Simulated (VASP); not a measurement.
A run of VASP 6.6.1 is set up as follows.

INCAR

```
SYSTEM = Be3Se4
ALGO = Normal
EDIFF = 1E-6
ENCUT = 600
GGA = PE
GGA_COMPAT = .FALSE.
ISIF = 2
ISMEAR = 0
LASPH = .TRUE.
LCHARG = .TRUE.
LELF = .TRUE.
LREAL = .FALSE.
LVHAR = .TRUE.
LWAVE = .FALSE.
NBANDS = 24
NELM = 120
PREC = Accurate
SIGMA = 0.1
```

KPOINTS

```
k-points
0
G
  4 4 4
  0 0 0
```

Contents of POSCAR:

```
Be3Se4
1.0
    5.1204341086      0.0000000000      0.0000000000
    0.0000000000      5.1204341086      0.0000000000
    0.0000000000      0.0000000000      5.1204341086
Be Se
3 4
Direct
    0.5000000000      0.0000000000      0.5000000000
    0.0000000000      0.5000000000      0.5000000000
    0.5000000000      0.5000000000      0.0000000000
    0.7497066707      0.7497066707      0.2502933293
    0.2502933293      0.2502933293      0.2502933293
    0.7497066707      0.2502933293      0.7497066707
    0.2502933293      0.7497066707      0.7497066707
```

Potentials or basis: VASP PAW PBE potentials, release 64 (Be, Se).

The run is started by

```console
$ cat potpaw_PBE.64/Be/POTCAR potpaw_PBE.64/Se/POTCAR > POTCAR
$ mpirun -np 1 vasp_std > vasp.out
```

Q: Predict the largest force.

A: 0.004 eV/Å.

Q: What does it give for the pressure?

A: 0.0 GPa.

Forces on the atoms (eV/Å):
```
Be   0.000  0.000  0.000
Be   0.000  0.000  0.000
Be   0.000  0.000  0.000
Se  -0.002 -0.002  0.002
Se   0.002  0.002  0.002
Se  -0.002  0.002 -0.002
Se   0.002 -0.002 -0.002
```

Caveat: the cell differs from its parent crystal (atoms taken out).

The PBE single point behind this (7 atoms in its input) took 47 s of wall time on one MPI rank of Intel Xeon 8481C. The host was shared, so the time is rough.
